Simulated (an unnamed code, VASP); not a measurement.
## C18Se: VASP beside the unnamed code

```xyz
19
Lattice="7.3980 0.0000 0.0000 -3.6990 6.4069 0.0000 0.0000 0.0000 11.0000" Properties=species:S:1:pos:R:3 pbc="T T T"
C    -0.0095   -0.0370    1.2183
C     1.2235    0.7064    0.9979
C    -1.2560    2.1380    0.9979
C    -0.0410    2.8249    0.9298
C    -2.4971    4.2392    0.9478
C    -1.2629    4.9580    0.9472
C     2.4416   -0.0206    0.9479
C     3.6638    0.6822    0.9479
C     1.2108    2.1021    0.9297
C     2.4454    2.8169    0.9096
C    -0.0392    4.2514    0.9099
C     1.1954    4.9661    0.9302
C     4.8818   -0.0449    0.9983
C     6.1147    0.6984    1.2182
C     3.6691    2.1105    0.9471
C     4.9033    2.8294    0.9480
C     2.4471    4.2435    0.9301
C     3.6622    4.9305    0.9983
Se    3.0525    6.7374    3.1658
```

Alike in both runs: functional LDA; k mesh 2 × 2 × 1; occupations fermi-dirac, width 0.05 eV; no spin polarisation.

The unnamed code relaxed the structure, and its values are those at the end. VASP's run is a single point on that final structure, the one shown.

```csv
,VASP,unnamed code
version,VASP 6.6.1,unnamed code
potentials or method,"VASP PAW LDA potentials, release 64 (C, Se)","scalar-relativistic, plane waves, PAW"
plane-wave cutoff (eV),520,420
valence electrons in the cell,78,88
```

The unnamed code gave:

* rms of the force components (eV/Å): 0.004

Task: Which values does VASP return?

Result: rms of the force components (eV/Å): 0.012.

LDA's correlation is that of Perdew and Zunger in VASP and of Perdew and Wang (1992) in the unnamed code. VASP's potentials hold 78 valence electrons a cell and the unnamed code's 88, so a difference there can come from the potentials and not from the codes. The unnamed code's warnings: xc potential rough in thin density.

The k mesh is coarse, so the values compare programs but aren't converged.

How long it took:

- unnamed code: 68 s of wall time on 1 thread of an Arm Neoverse V1, started by `dft run input.yaml --threads 1 --pin off --max-ram 3072MiB --backend cpu --events-out ev --progress --plain --runs-dir out`.

Each run was timed once on a host shared with other jobs, which can slow it. The unnamed code's time covers its whole relaxation, of 11 steps. The unnamed code was a development build. These times show the scale of the cost.
